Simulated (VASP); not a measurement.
# Cr (I4/mmm) in VASP: a series of runs

Cr is run at these levels: PBE; tasks: single point.

All numbers are computed with VASP 6.6.1; they aren't measurements. Logs are shortened: lines on timing, memory, paths and dates and some standing lists are left out, and cuts for length are marked.

## Step 1: The cell of the first run

It takes space group I4/mmm (No. 139, tetragonal). The conventional cell has a = 2.884 Å, b = 2.884 Å, c = 3.115 Å, α = 90.00°, β = 90.00°, γ = 90.00°. Cr (site symmetry 4/mmm) has 14 Cr at 2.57 to 3.11 Å within 3.4 Å.

## Step 2: Single point, PBE (strain +0.000 along x and y, +0.080 along z)

INCAR

```
SYSTEM = Cr
PREC = Accurate
ENCUT = 520
EDIFF = 1E-7
ISMEAR = 0
SIGMA = 0.15
LREAL = .FALSE.
LASPH = .TRUE.
NELM = 100
ALGO = Fast
ISIF = 2
LWAVE = .FALSE.
LCHARG = .FALSE.
GGA = PE
NBANDS = 12
```

KPOINTS

```
Automatic mesh
0
G
  24 24 24
  0 0 0
```

POSCAR

```
Cr
1.0
   -1.4419500000      1.4419500000      1.5573060000
    1.4419500000     -1.4419500000      1.5573060000
    1.4419500000      1.4419500000     -1.5573060000
Cr
1
Direct
    0.0000000000      0.0000000000      0.0000000000
```

Potentials or basis: VASP PAW PBE potentials, release 64 (Cr_pv).

Command:

```sh
$ cat potpaw_PBE.64/Cr_pv/POTCAR > POTCAR
$ mpirun -np 1 vasp_std > vasp.out
```

OUTCAR:

```text
SYSTEM = Cr
   PREC = Accurate
   ENCUT = 520
   EDIFF = 1E-7
   ISMEAR = 0
   LREAL = .FALSE.
   LASPH = .TRUE.
   NELM = 100
   ISIF = 2
   GGA = PE

 ion  position               nearest neighbor table
   1  0.000  0.000  0.000-

  LATTYP: Found a body centered tetragonal cell.
 ALAT       =     2.8839000000
 C/A-ratio  =     1.0800000000

  Lattice vectors:

 A1 = (  -1.4419500000,   1.4419500000,   1.5573060000)
 A2 = (   1.4419500000,  -1.4419500000,   1.5573060000)
 A3 = (   1.4419500000,   1.4419500000,  -1.5573060000)

Analysis of symmetry for initial positions (statically):
=====================================================================
 Subroutine PRICEL returns:
 Original cell was already a primitive cell.

 Routine SETGRP: Setting up the symmetry group for a
 body centered tetragonal supercell.

 Subroutine GETGRP returns: Found 16 space group operations
 (whereof 16 operations were pure point group operations)
 out of a pool of 16 trial point group operations.

The static configuration has the point symmetry D_4h.

Analysis of symmetry for dynamics (positions and initial velocities):
=====================================================================
 Subroutine PRICEL returns:
 Original cell was already a primitive cell.

 Routine SETGRP: Setting up the symmetry group for a
 body centered tetragonal supercell.

 Subroutine GETGRP returns: Found 16 space group operations
 (whereof 16 operations were pure point group operations)
 out of a pool of 16 trial point group operations.

The dynamic configuration has the point symmetry D_4h.

 Subroutine INISYM returns: Found 16 space group operations
 (whereof 16 operations are pure point group operations),
 and found     1 'primitive' translations

----------------------------------------------------------------------------------------

                                     Primitive cell

  volume of cell :      12.9519

  direct lattice vectors                    reciprocal lattice vectors
    -1.441950000  1.441950000  1.557306000     0.000000000  0.346752661  0.321067279
     1.441950000 -1.441950000  1.557306000     0.346752661  0.000000000  0.321067279
     1.441950000  1.441950000 -1.557306000     0.346752661  0.346752661  0.000000000

  length of vectors
     2.565860788  2.565860788  2.565860788     0.472569155  0.472569155  0.490382316

  position of ions in fractional coordinates (direct lattice)
     0.000000000  0.000000000  0.000000000

  ion indices of the primitive-cell ions
   primitive index   ion index
                 1           1

----------------------------------------------------------------------------------------

 KPOINTS: Automatic mesh

Automatic generation of k-mesh.
 Grid dimensions read from file:
 generate k-points for:   24   24   24

 Generating k-lattice:

  Cartesian coordinates                     Fractional coordinates (reciprocal lattice)
     0.000000000  0.014448028  0.013377803     0.041666667  0.000000000  0.000000000
     0.014448028  0.000000000  0.013377803     0.000000000  0.041666667  0.000000000
     0.014448028  0.014448028  0.000000000     0.000000000  0.000000000  0.041666667

  Length of vectors
     0.019690381  0.019690381  0.020432597

  Shift w.r.t. Gamma in fractional coordinates (k-lattice)
     0.000000000  0.000000000  0.000000000

 Subroutine IBZKPT returns following result:
 ===========================================

 Found   1063 irreducible k-points:

 Following reciprocal coordinates:
            Coordinates               Weight
  0.000000  0.000000  0.000000      1.000000
  0.041667  0.000000  0.000000      8.000000
  0.083333  0.000000 -0.000000      8.000000
  0.125000  0.000000 -0.000000      8.000000
  0.166667  0.000000 -0.000000      8.000000
  0.208333  0.000000 -0.000000      8.000000
[... 16 lines left out ...]
  0.416667  0.041667 -0.000000     16.000000
  0.458333  0.041667  0.000000     16.000000
 [... further k-points ...]
   k-points           NKPTS =   1063   k-points in BZ     NKDIM =   1063   number of bands    NBANDS=     12
   number of dos      NEDOS =    301   number of ions     NIONS =      1
   total plane-waves  NPLWV =   8000
   dimension x,y,z NGX =    20 NGY =   20 NGZ =   20
   dimension x,y,z NGXF=    40 NGYF=   40 NGZF=   40
   ions per type =               1
   NGX,Y,Z   is equivalent  to a cutoff of  12.96, 12.96, 12.96 a.u.
   NGXF,Y,Z  is equivalent  to a cutoff of  25.92, 25.92, 25.92 a.u.
 SYSTEM =  Cr
   PREC   = accura    normal or accurate (medium, high low for compatibility)
   ISTART =      0    job   : 0-new  1-cont  2-samecut
   ICHARG =      2    charge: 1-file 2-atom 10-const
   ISPIN  =      1    spin polarized calculation?
   LNONCOLLINEAR =      F non collinear calculations
   LSORBIT =      F    spin-orbit coupling
   LASPH  =      T    aspherical Exc in radial PAW
   ENCUT  =  520.0 eV  38.22 Ry    6.18 a.u.   4.77  4.77  4.77*2*pi/ulx,y,z
   NELM   =    100;   NELMIN=  2; NELMDL= -5     # of ELM steps
   EDIFF  = 0.1E-06   stopping-criterion for ELM
   LREAL  =      F    real-space projection
   EDIFFG = 0.1E-05   stopping-criterion for IOM
   NSW    =      0    number of steps for IOM
   IBRION =     -1    ionic relax: 0-MD 1-quasi-New 2-CG
   NFREE  =      0    steps in history (QN), initial steepest desc. (CG)
   ISIF   =      2    stress and relaxation
   ISYM   =      2    0-nonsym 1-usesym 2-fastsym
   POTIM  = 0.5000    time-step for ionic-motion
   TEBEG  =    0.0;   TEEND  =   0.0 temperature during run
   PSTRESS=    0.0 pullay stress
   NELECT =      12.0000    total number of electrons
   NUPDOWN=      -1.0000    fix difference up-down
   EMIN   =  10.00;   EMAX   =-10.00  energy-range for DOS
   EFERMI =   0.00;   METHOD = LEGACY
   ISMEAR =     0;   SIGMA  =   0.15  broadening in eV -4-tet -1-fermi 0-gaus
   EFERMI_NEDOS =   21; number of points for ismear=-14 and -15
   IALGO  =     68    algorithm
   IMIX   =      4    mixing-type and parameters
     AMIX     =   0.40;   BMIX     =  1.00
     AMIX_MAG =   1.60;   BMIX_MAG =  1.00
  volume/ion in A,a.u.               =      12.95        87.40
  Fermi-wavevector in a.u.,A,eV,Ry     =   1.595967  3.015940 34.655527  2.547109
  Thomas-Fermi vector in A             =   2.693803
   LORBIT       =      0    0 simple, 1 ext, 2 COOP (PROOUT), +10 PAW based schemes
   GGA     = PE    functional components
   LHFCALC =     F    Hartree Fock is set to
   AEXX    =    0.0000 exact exchange contribution
   IVDW    =     0    specifies the selected vdW correction
   LEPSILON=     F    determine dielectric tensor
   LRPA    =     F    only Hartree local field effects (RPA)
 non-spin polarized calculation
 RMM-DIIS sequential band-by-band and
 Gauss-broadening in eV      SIGMA  =   0.15
  energy-cutoff  :      520.00
  volume of cell :       12.95
 maximum number of plane-waves:       366
   NGX =  9   NGY =  9   NGZ =  9

 number of electron      11.9999993 magnetization

 Free energy of the ion-electron system (eV)
  ---------------------------------------------------
  ext. energy  EPLUGINS =         0.00000000
  ---------------------------------------------------
  free energy    TOTEN  =        -9.36562645 eV

  energy without entropy =       -9.35608624  energy(sigma->0) =       -9.36085634

 E-fermi :   9.4202     XC(G=0): -13.0211

 val. band max:        9.4194328991   @ k =  -0.1250  -0.1250   0.0833
 cond. band min:       9.4208134590   @ k =  -0.1667  -0.2917   0.1667
 fundamental gap:      0.0013805599
 Fermi energy:         9.4201738734

 k-point     1 :       0.0000    0.0000    0.0000
  band No.  band energies     occupation
      1     -33.4535      2.00000
      2     -33.4308      2.00000
      3     -33.4308      2.00000
      4       1.9958      2.00000
      5       8.5078      2.00000
      6       8.5078      2.00000
      7       9.0156      1.99986
      8      10.1093      0.00000
      9      10.6309      0.00000
     10      16.4803      0.00000
     11      29.8619      0.00000
     12      31.3700      0.00000

 k-point     2 :       0.0417    0.0000    0.0000
  band No.  band energies     occupation
      1     -33.4601      2.00000
      2     -33.4353      2.00000
      3     -33.4340      2.00000
      4       2.0635      2.00000
      5       8.5058      2.00000
      6       8.5205      2.00000
      7       9.0226      1.99982
      8      10.0926      0.00000
      9      10.6193      0.00000
     10      16.4803      0.00000
     11      29.7935      0.00000
     12      31.1889      0.00000

 k-point     3 :       0.0833    0.0000   -0.0000
  band No.  band energies     occupation
      1     -33.4884      2.00000
      2     -33.4434      2.00000
      3     -33.4399      2.00000
      4       2.2640      2.00000
      5       8.4959      2.00000
      6       8.5346      2.00000
      7       9.0682      1.99909
      8      10.0469      0.00000
      9      10.5905      0.00000
     10      16.4802      0.00000
     11      29.4804      0.00000
     12      30.7576      0.00000
[... 286 lines left out ...]
 k-point    23 :       0.4167    0.0417   -0.0000
  band No.  band energies     occupation
      1     -34.0509      2.00000
      2     -33.6140      2.00000
      3     -33.4448      2.00000
      4       5.5582      2.00000
      5       7.6164      2.00000
      6       9.5074      0.41063
      7      10.0497      0.00000
      8      10.7909      0.00000
      9      11.7680      0.00000
     10      16.4724      0.00000
     11      18.5415      0.00000
     12      26.1577      0.00000

 k-point    24 :       0.4583    0.0417    0.0000
  band No.  band energies     occupation
      1     -34.0719      2.00000
      2     -33.6203      2.00000
      3     -33.4454      2.00000
      4       5.5839      2.00000
      5       7.5783      2.00000
      6       9.8042      0.00029
      7      10.0627      0.00000
      8      10.8584      0.00000
      9      11.9196      0.00000
     10      16.4681      0.00000
     11      17.9372      0.00000
     12      26.0087      0.00000

 [... further k-points ...]

------------------------ aborting loop because EDIFF is reached ----------------------------------------

  FORCE on cell =-STRESS in cart. coord.  units (eV):
  Direction    XX          YY          ZZ          XY          YZ          ZX
  --------------------------------------------------------------------------------------
  -------------------------------------------------------------------------------------
  Total       -1.3341339     -1.3341339     -2.8197010      0.0000000     -0.0000000      0.0000000
  in kB     -165.0348430   -165.0348430   -348.8022594      0.0000000     -0.0000000      0.0000000
  external PRESSURE =    -226.2906485 kB  Pullay stress =       0.0000000 kB

 VOLUME and BASIS-vectors are now :
 -----------------------------------------------------------------------------
  energy-cutoff  :      520.00
  volume of cell :       12.95
      direct lattice vectors                 reciprocal lattice vectors
    -1.441950000  1.441950000  1.557306000     0.000000000  0.346752661  0.321067279
     1.441950000 -1.441950000  1.557306000     0.346752661  0.000000000  0.321067279
     1.441950000  1.441950000 -1.557306000     0.346752661  0.346752661  0.000000000

 POSITION                                       TOTAL-FORCE (eV/Angst)
 -----------------------------------------------------------------------------------
      0.00000      0.00000      0.00000        -0.000000      0.000000      0.000000
 -----------------------------------------------------------------------------------
    total drift:                                0.000000     -0.000000      0.000000

  FREE ENERGIE OF THE ION-ELECTRON SYSTEM (eV)
  ---------------------------------------------------
  free  energy   TOTEN  =        -9.3656264479 eV

  energy  without entropy=       -9.3560862398  energy(sigma->0) =       -9.36085634
```

Run time: 73 s. Hardware: 1 thread of Intel Xeon Platinum 8559C (Emerald Rapids), shared host; peak memory 0.26 GiB.

What came out:

```yaml
Free_energy: -9.3656 eV
Pressure: -22.6 GPa
Band_gap_on_the_k_mesh: zero (band 6 reaches 11.42 eV, above the bottom of band 7 at 8.91 eV)
```

Caveat: the cell differs from its parent crystal (strain +0.000 along x and y, +0.080 along z); the run has no spin polarisation.

## Step 3: Single point, PBE (strain +0.080 along x and y, -0.040 along z)

INCAR

```
ALGO = Fast ; EDIFF = 1E-6
ENCUT = 520 ; GGA = PE
ISIF = 2 ; ISMEAR = 0
LASPH = T ; LCHARG = F
LREAL = F ; LWAVE = F
NBANDS = 12 ; NELM = 60
PREC = Accurate ; SIGMA = 0.15
```

KPOINTS

```
k-points
0
Gamma
  24 24 24
```

POSCAR

```
Cr
1.0
   -1.5573060000      1.5573060000      1.3842720000
    1.5573060000     -1.5573060000      1.3842720000
    1.5573060000      1.5573060000     -1.3842720000
Cr
1
Direct
    0.0000000000      0.0000000000      0.0000000000
```

Potentials or basis: VASP PAW PBE potentials, release 64 (Cr_pv).

Command:

```sh
$ cat potpaw_PBE.64/Cr_pv/POTCAR > POTCAR
$ mpirun -np 1 vasp_std > vasp.out
```

Run time: 65 s. Hardware: 1 thread of Intel Xeon Platinum 8559C (Emerald Rapids), shared host; peak memory 0.26 GiB.

It converged, with:

* Free energy: -9.2370 eV
* Pressure: -26.5 GPa
* Band gap on the k mesh: zero (band 6 reaches 10.91 eV, above the bottom of band 7 at 8.31 eV)

Stress tensor (GPa, compression positive):
```
-35.12   0.00   0.00
  0.00 -35.12   0.00
  0.00   0.00  -9.11
```

Levels at points of the mesh, in eV from the Fermi level:
| k point | band 3 | band 4 | band 5 | band 6 | band 7 | band 8 | band 9 | band 10 |
| --- | --- | --- | --- | --- | --- | --- | --- | --- |
| (0.00, 0.00, 0.00) | -42.81 | -7.27 | -1.23 | -0.35 | -0.35 | 0.44 | 1.31 | 7.08 |
| (0.50, 0.00, 0.00) | -42.89 | -3.70 | -2.24 | 0.88 | 1.23 | 1.71 | 2.27 | 7.07 |
| (0.50, 0.50, 0.00) | -42.87 | -3.70 | -1.25 | 0.25 | 0.33 | 0.96 | 2.24 | 7.05 |
| (0.50, 0.50, 0.50) | -43.12 | -3.58 | -3.30 | 1.96 | 1.96 | 2.11 | 7.08 | 8.07 |

Caveat: the cell differs from its parent crystal (strain +0.080 along x and y, -0.040 along z); the run has no spin polarisation. Spin polarisation is off, so any magnetic state and its effect on volume and gap are missing.
